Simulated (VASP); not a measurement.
Here is a VASP 6.6.1 calculation.

File INCAR:

```
PREC     = Accurate       # precision mode
ENCUT    = 600            # plane-wave cutoff, eV
EDIFF    = 1E-7           # SCF threshold, eV
ISMEAR   = 0              # smearing method
SIGMA    = 0.1            # smearing width, eV
LREAL    = F              # projectors in reciprocal space
LASPH    = T              # aspherical terms in the spheres
NELM     = 120            # most SCF steps
ALGO     = Normal         # electronic algorithm
ISIF     = 3              # what is computed and relaxed
LWAVE    = F              # write WAVECAR
LCHARG   = F              # write CHGCAR
GGA      = PE             # functional
IBRION   = 2              # ionic algorithm
NSW      = 100            # ionic steps
EDIFFG   = -0.01          # ionic threshold
GGA_COMPAT= F            
NELMIN   = 4
```

Contents of KPOINTS:

```
regular mesh
0
Gamma
  10 10 10
```

The input POSCAR:

```
SbO5
1.0
    0.0000000000      3.0972051240      3.0972051240
    3.0972051240      0.0000000000      3.0972051240
    3.0972051240      3.0972051240      0.0000000000
Sb O
1 5
Direct
    0.0000000000      0.0000000000      0.0000000000
    0.7500000000      0.7500000000      0.7500000000
    0.3733064183      0.8800807450      0.3733064183
    0.3733064183      0.3733064183      0.8800807450
    0.3733064183      0.3733064183      0.3733064183
    0.8800807450      0.3733064183      0.3733064183
```

Potentials or basis: VASP PAW PBE potentials, release 64 (Sb, O).

Command:

```console
$ cat potpaw_PBE.64/Sb/POTCAR potpaw_PBE.64/O/POTCAR > POTCAR
$ mpirun -np 1 vasp_std > vasp.out
```

Q: Predict the space group after relaxing (to 0.1 Å).

A: F-43m (No. 216).

Q: What does it give for the relaxed volume?

A: 9.77 Å³/atom.

Final structure:
```xyz
6
Lattice="0.0000 3.0837 3.0837 3.0837 0.0000 3.0837 3.0837 3.0837 0.0000" Properties=species:S:1:pos:R:3 pbc="T T T"
Sb    3.0837    6.1674    3.0837
O     4.6255    4.6255    4.6255
O     3.8608    2.3066    3.8608
O     3.8608    3.8608    2.3066
O     2.3066    2.3066    2.3066
O     2.3066    3.8608    3.8608
```

Caveat: an odd number of electrons without spin polarisation forces a metal; a magnetic or distorted state may lie lower.

The PBE cell relaxation behind this (6 atoms in its input) took 4.8 min of wall time on one MPI rank of Intel Xeon 8481C. The host was shared with other jobs.
